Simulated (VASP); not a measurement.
# GaN (P6_3/mmc) in VASP: G0W0 quasiparticle levels with r2SCAN

Aim: the G0W0 quasiparticle levels of GaN with r2SCAN.

Program: VASP 6.6.1. These are calculated values, not measurements. Logs are shortened: lines on timing, memory, paths and dates and some standing lists are left out, and cuts for length are marked.

## 1. The cell of the first run

The structure is hexagonal, space group P6_3/mmc (No. 194). Conventional cell: a = 2.967 Å, b = 2.967 Å, c = 5.033 Å, α = 90.00°, β = 90.00°, γ = 120.00°. Within 2.8 Å of Ga (site symmetry -3m) lie 6 N at 2.13 Å and 2 Ga at 2.52 Å. N (site symmetry -6m2) has 6 Ga at 2.13 Å within 2.8 Å.

## 2. G0W0 quasiparticle levels, r2SCAN

Input file POSCAR:

```
GaN
1.0
    2.9672035378      0.0000000000      0.0000000000
   -1.4836017689      2.5696736419      0.0000000000
    0.0000000000      0.0000000000      5.0329255193
Ga N
2 2
Direct
    0.0000000000      0.0000000000      0.0000000000
    0.0000000000      0.0000000000      0.5000000000
    0.3333333333      0.6666666667      0.2500000000
    0.6666666667      0.3333333333      0.7500000000
```

Input file INCAR.step1:

```
SYSTEM = GaN
PREC     = Accurate       ! precision mode
ENCUT    = 500            ! plane-wave cutoff, eV
EDIFF    = 1E-8           ! SCF threshold, eV
ISMEAR   = 0              ! smearing method
SIGMA    = 0.01           ! smearing width, eV
LREAL    = .False.        ! projectors in reciprocal space
LASPH    = .True.         ! aspherical terms in the spheres
NELM     = 60             ! most SCF steps
ALGO     = Normal         ! electronic algorithm
LWAVE    = .True.         ! write WAVECAR
LCHARG   = .False.        ! write CHGCAR
METAGGA  = R2SCAN         ! meta-GGA
LMIXTAU  = .True.
```

Input file INCAR.step2:

```
SYSTEM = GaN
PREC     = Accurate       ! precision mode
ENCUT    = 500            ! plane-wave cutoff, eV
EDIFF    = 1E-8           ! SCF threshold, eV
ISMEAR   = 0              ! smearing method
SIGMA    = 0.01           ! smearing width, eV
LREAL    = .False.        ! projectors in reciprocal space
LASPH    = .True.         ! aspherical terms in the spheres
NELM     = 1              ! most SCF steps
ALGO     = Exact          ! electronic algorithm
LWAVE    = .True.         ! write WAVECAR
LCHARG   = .False.        ! write CHGCAR
METAGGA  = R2SCAN         ! meta-GGA
LMIXTAU  = .True.       
NBANDS   = 69             ! bands
LOPTICS  = .True.         ! frequency-dependent dielectric function
ISTART   = 1
```

Input file INCAR.step3:

```
SYSTEM = GaN
PREC     = Accurate       ! precision mode
ENCUT    = 500            ! plane-wave cutoff, eV
EDIFF    = 1E-8           ! SCF threshold, eV
ISMEAR   = 0              ! smearing method
SIGMA    = 0.01           ! smearing width, eV
LREAL    = .False.        ! projectors in reciprocal space
LASPH    = .True.         ! aspherical terms in the spheres
ALGO     = EVGW0          ! electronic algorithm
LWAVE    = .False.        ! write WAVECAR
LCHARG   = .False.        ! write CHGCAR
METAGGA  = R2SCAN         ! meta-GGA
LMIXTAU  = .True.       
NELMGW   = 1            
NBANDS   = 69             ! bands
ENCUTGW  = 200.0          ! cutoff of the response function
NOMEGA   = 96             ! frequency points
PRECFOCK = Fast         
ISTART   = 1            
NBANDSGW = 26           
OMEGAMAX = 20
```

Input file KPOINTS:

```
Automatic mesh
0
Gamma
  6 6 2
  0 0 0
```

Potentials or basis: VASP PAW PBE potentials, release 64 (Ga_d_GW, N_GW).

Command:

```console
> cat potpaw_PBE.64/Ga_d_GW/POTCAR potpaw_PBE.64/N_GW/POTCAR > POTCAR
> cp INCAR.step1 INCAR
> mpirun -np 1 vasp_std > vasp.out
> cp INCAR.step2 INCAR
> mpirun -np 1 vasp_std > vasp.out
> cp INCAR.step3 INCAR
> mpirun -np 1 vasp_std > vasp.out
```

OUTCAR:

```text
SYSTEM = GaN
   PREC = Accurate
   ENCUT = 500
   EDIFF = 1E-8
   ISMEAR = 0
   LREAL = .False.
   LASPH = .True.
   METAGGA = R2SCAN
   NELMGW = 1
   ENCUTGW = 200.0
   PRECFOCK = Fast
   ISTART = 1

 ion  position               nearest neighbor table
   1  0.000  0.000  0.000-   3 2.13   4 2.13   3 2.13   4 2.13   4 2.13   3 2.13   2 2.52   2 2.52

   2  0.000  0.000  0.500-   3 2.13   4 2.13   3 2.13   4 2.13   4 2.13   3 2.13   1 2.52   1 2.52

   3  0.333  0.667  0.250-   1 2.13   2 2.13   1 2.13   2 2.13   1 2.13   2 2.13
   4  0.667  0.333  0.750-   1 2.13   2 2.13   1 2.13   2 2.13   1 2.13   2 2.13

  LATTYP: Found a hexagonal cell.
 ALAT       =     2.9672035378
 C/A-ratio  =     1.6961847933

  Lattice vectors:

 A1 = (   2.9672035378,   0.0000000000,   0.0000000000)
 A2 = (  -1.4836017689,   2.5696736419,   0.0000000000)
 A3 = (   0.0000000000,   0.0000000000,   5.0329255193)

Analysis of symmetry for initial positions (statically):
=====================================================================
 Subroutine PRICEL returns:
 Original cell was already a primitive cell.

 Routine SETGRP: Setting up the symmetry group for a
 hexagonal supercell.

 Subroutine GETGRP returns: Found 24 space group operations
 (whereof 12 operations were pure point group operations)
 out of a pool of 24 trial point group operations.

The static configuration has the point symmetry D_3d.
 The point group associated with its full space group is D_6h.

Analysis of symmetry for dynamics (positions and initial velocities):
=====================================================================
 Subroutine PRICEL returns:
 Original cell was already a primitive cell.

 Routine SETGRP: Setting up the symmetry group for a
 hexagonal supercell.

 Subroutine GETGRP returns: Found 24 space group operations
 (whereof 12 operations were pure point group operations)
 out of a pool of 24 trial point group operations.

The dynamic configuration has the point symmetry D_3d.
 The point group associated with its full space group is D_6h.

 Subroutine INISYM returns: Found 24 space group operations
 (whereof 12 operations are pure point group operations),
 and found     1 'primitive' translations

----------------------------------------------------------------------------------------

                                     Primitive cell

  volume of cell :      38.3748

  direct lattice vectors                    reciprocal lattice vectors
     2.967203538  0.000000000  0.000000000     0.337017662  0.194577238  0.000000000
    -1.483601769  2.569673642  0.000000000     0.000000000  0.389154476  0.000000000
     0.000000000  0.000000000  5.032925519     0.000000000  0.000000000  0.198691595

  length of vectors
     2.967203538  2.967203538  5.032925519     0.389154476  0.389154476  0.198691595

  position of ions in fractional coordinates (direct lattice)
     0.000000000  0.000000000  0.000000000
     0.000000000  0.000000000  0.500000000
     0.333333333  0.666666667  0.250000000
     0.666666667  0.333333333  0.750000000

  ion indices of the primitive-cell ions
   primitive index   ion index
                 1           1
                 2           2
                 3           3
                 4           4

----------------------------------------------------------------------------------------

 KPOINTS: Automatic mesh

Automatic generation of k-mesh.
 Grid dimensions read from file:
 generate k-points for:    6    6    2

 Generating k-lattice:

  Cartesian coordinates                     Fractional coordinates (reciprocal lattice)
     0.056169610  0.032429540  0.000000000     0.166666667  0.000000000  0.000000000
     0.000000000  0.064859079  0.000000000     0.000000000  0.166666667  0.000000000
     0.000000000  0.000000000  0.099345798     0.000000000  0.000000000  0.500000000

  Length of vectors
     0.064859079  0.064859079  0.099345798

  Shift w.r.t. Gamma in fractional coordinates (k-lattice)
     0.000000000  0.000000000  0.000000000

 Subroutine IBZKPT returns following result:
 ===========================================

 Found     14 irreducible k-points:

 Following reciprocal coordinates:
            Coordinates               Weight
  0.000000  0.000000  0.000000      1.000000
  0.166667  0.000000  0.000000      6.000000
  0.333333  0.000000  0.000000      6.000000
  0.500000  0.000000  0.000000      3.000000
  0.166667  0.166667  0.000000      6.000000
  0.333333  0.166667  0.000000     12.000000
  0.333333  0.333333  0.000000      2.000000
  0.000000  0.000000  0.500000      1.000000
  0.166667  0.000000  0.500000      6.000000
  0.333333  0.000000  0.500000      6.000000
  0.500000  0.000000  0.500000      3.000000
  0.166667  0.166667  0.500000      6.000000
  0.333333  0.166667  0.500000     12.000000
  0.333333  0.333333  0.500000      2.000000
   k-points           NKPTS =     14   k-points in BZ     NKDIM =     72   number of bands    NBANDS=     69
   number of dos      NEDOS =    301   number of ions     NIONS =      4
   total plane-waves  NPLWV =  23040
   dimension x,y,z NGX =    24 NGY =   24 NGZ =   40
   dimension x,y,z NGXF=    48 NGYF=   48 NGZF=   80
   ions per type =               2   2
   NGX,Y,Z   is equivalent  to a cutoff of  13.45, 13.45, 13.21 a.u.
   NGXF,Y,Z  is equivalent  to a cutoff of  26.89, 26.89, 26.43 a.u.
 SYSTEM =  GaN
   PREC   = accura    normal or accurate (medium, high low for compatibility)
   ISTART =      1    job   : 0-new  1-cont  2-samecut
   ICHARG =      0    charge: 1-file 2-atom 10-const
   ISPIN  =      1    spin polarized calculation?
   LNONCOLLINEAR =      F non collinear calculations
   LSORBIT =      F    spin-orbit coupling
   LASPH  =      T    aspherical Exc in radial PAW
   ENCUT  =  500.0 eV  36.75 Ry    6.06 a.u.   5.41  5.41  9.18*2*pi/ulx,y,z
   NELM   =     60;   NELMIN=  2; NELMDL=  0     # of ELM steps
   EDIFF  = 0.1E-07   stopping-criterion for ELM
   LREAL  =      F    real-space projection
   EDIFFG = 0.1E-06   stopping-criterion for IOM
   NSW    =      0    number of steps for IOM
   IBRION =     -1    ionic relax: 0-MD 1-quasi-New 2-CG
   NFREE  =      0    steps in history (QN), initial steepest desc. (CG)
   ISIF   =      0    stress and relaxation
   ISYM   =      3    0-nonsym 1-usesym 2-fastsym
   POTIM  = 0.5000    time-step for ionic-motion
   TEBEG  =    0.0;   TEEND  =   0.0 temperature during run
   PSTRESS=    0.0 pullay stress
   NELECT =      36.0000    total number of electrons
   NUPDOWN=      -1.0000    fix difference up-down
   EMIN   =  10.00;   EMAX   =-10.00  energy-range for DOS
   EFERMI =   0.00;   METHOD = LEGACY
   ISMEAR =     0;   SIGMA  =   0.01  broadening in eV -4-tet -1-fermi 0-gaus
   EFERMI_NEDOS =   21; number of points for ismear=-14 and -15
   IALGO  =     38    algorithm
   IMIX   =      4    mixing-type and parameters
     AMIX     =   0.40;   BMIX     =  1.00
     AMIX_MAG =   1.60;   BMIX_MAG =  1.00
  volume/ion in A,a.u.               =       9.59        64.74
  Fermi-wavevector in a.u.,A,eV,Ry     =   1.602607  3.028488 34.944516  2.568349
  Thomas-Fermi vector in A             =   2.699401
   LORBIT       =      0    0 simple, 1 ext, 2 COOP (PROOUT), +10 PAW based schemes
   METAGGA = R2SCAN    functional components
   LHFCALC =     T    Hartree Fock is set to
   PRECFOCK=fast      Normal, Fast or Accurate (Low or Medium for compatibility)
   ENCUT4O =  -1.0   cutoff for four orbital integrals eV
   NKREDX  =     1    reduce k-point grid by
   NKREDY  =     1    reduce k-point grid by
   NKREDZ  =     1    reduce k-point grid by
   AEXX    =    1.0000 exact exchange contribution
   HFSCREEN=    0.0000 screening length (either q_TF or 0.3 A-1)
   HFSCREENC=   0.0000 screening length for correlation (either q_TF or 0.3 A-1)
   ENCUTFOCK=  -1.0 apply spherical cutoff to Coloumb kernel
   IVDW    =     0    specifies the selected vdW correction
   LEPSILON=     F    determine dielectric tensor
   LRPA    =     F    only Hartree local field effects (RPA)
   LRPAFORCE           =     F    calculate RPA forces
   ENCUTGW             = 200.0    cutoff for response function in eV
   ENCUTGWSOFT         = 160.0    soft cutoff for Coulomb kernel in GW response function in eV
   ENCUTLF             =  -1.0    cutoff for local field effects
   NELMGW              =     1    number of iterations in solving QP/BSE equation
   NELMHF              =     1    number of iterations in the inner HF iteration
   NKREDLFX            =     1    NKREDLFY  =   1   NKREDLFZ  =   1
 non-spin polarized calculation
 Gauss-broadening in eV      SIGMA  =   0.01
  energy-cutoff  :      500.00
  volume of cell :       38.37
 maximum number of plane-waves:      1002
 NGX is ok and might be reduce to    24
  NGX = 12; NGY = 12; NGZ = 20
   NGX = 11   NGY = 11   NGZ = 19
 maximum number of plane-waves:       254

 QP shifts <psi_nk| G(iteration)W_0 |psi_nk>: iteration 1
 for sc-GW calculations column KS-energies equals QP-energies in previous step
 and V_xc(KS)=  KS-energies - (<T + V_ion + V_H > + <T+V_H+V_ion>^1  + <V_x>^1)

 k-point   1 :       0.0000    0.0000    0.0000
  band No.  KS-energies  QP-energies   sigma(KS)   V_xc(KS)     V^pw_x(r,r')   Z            occupation Imag(sigma)

      1     -10.7377     -10.6174     -15.6024     -15.7856     -24.6038       0.6567       2.0000       1.2392
      2      -7.9105      -7.7314     -17.0600     -17.3225     -25.5538       0.6822       2.0000       1.0139
      3      -7.7546      -9.7708     -25.0504     -22.2838     -34.6236       0.7287       2.0000       0.1523
      4      -7.5408      -9.5533     -25.3379     -22.5760     -35.1565       0.7287       2.0000       0.2132
      5      -7.5408      -9.5533     -25.3379     -22.5760     -35.1565       0.7287       2.0000       0.2132
      6      -7.3389      -9.4261     -25.5328     -22.6830     -35.1427       0.7324       2.0000       0.1519
[... 18 lines left out ...]
     25      21.8915      22.5785     -10.6991     -11.5788      -4.7034       0.7810       0.0000      -0.3165
     26      21.8915      22.5785     -10.6991     -11.5788      -4.7034       0.7810       0.0000      -0.3165

 k-point   2 :       0.1667    0.0000    0.0000
  band No.  KS-energies  QP-energies   sigma(KS)   V_xc(KS)     V^pw_x(r,r')   Z            occupation Imag(sigma)

      1     -10.2666     -10.1542     -15.7953     -15.9643     -24.6957       0.6646       2.0000       1.1990
      2      -8.5277      -9.3100     -20.8349     -19.7041     -30.1455       0.6918       2.0000       0.6391
      3      -7.7292      -9.7380     -25.0344     -22.2823     -34.6035       0.7299       2.0000       0.1572
      4      -7.5279      -9.5438     -25.3669     -22.6025     -35.1940       0.7292       2.0000       0.2120
      5      -7.3835      -9.4523     -25.3975     -22.5681     -34.9827       0.7312       2.0000       0.1588
      6      -7.3587      -9.4269     -25.4892     -22.6624     -35.1730       0.7316       2.0000       0.1750
[... 348 lines left out ...]
     25      19.8709      20.6814     -13.1016     -14.1728      -7.2947       0.7567       0.0000      -0.2189
     26      19.8709      20.6814     -13.1016     -14.1728      -7.2947       0.7567       0.0000      -0.2189

 k-point  14 :       0.3333    0.3333    0.5000
  band No.  KS-energies  QP-energies   sigma(KS)   V_xc(KS)     V^pw_x(r,r')   Z            occupation Imag(sigma)

      1      -8.7293      -9.6506     -21.4536     -20.1225     -30.9345       0.6922       2.0000       0.5832
      2      -8.7293      -9.6506     -21.4536     -20.1225     -30.9345       0.6922       2.0000       0.5832
      3      -7.4878      -9.4967     -25.3160     -22.5621     -35.0982       0.7295       2.0000       0.2115
      4      -7.4878      -9.4967     -25.3160     -22.5621     -35.0982       0.7295       2.0000       0.2115
      5      -7.3182      -9.3530     -25.4477     -22.6689     -35.0330       0.7322       2.0000       0.1576
      6      -7.3182      -9.3530     -25.4477     -22.6689     -35.0330       0.7322       2.0000       0.1576
[... 18 lines left out ...]
     25      19.5904      20.3401     -13.1256     -14.1070      -7.4289       0.7639       0.0000      -0.1926
     26      19.5904      20.3401     -13.1256     -14.1070      -7.4289       0.7639       0.0000      -0.1926
```

It took 5.8 min on 1 thread of Intel Xeon 6975P-C (Granite Rapids), shared host; peak memory 0.48 GiB.

Results:

| Property | Result |
| --- | --- |
| Quasiparticle gap | 2.45 eV |
| Least direct quasiparticle gap | 3.01 eV |
| Band gap of the starting levels on the mesh | 1.87 eV |
| Least direct gap of the starting levels on the mesh | 2.26 eV |

Caveat: the k points lie up to 0.62 Å⁻¹ apart; bands, screening cutoff and mesh are small and nothing is extrapolated, so the quasiparticle values aren't converged.
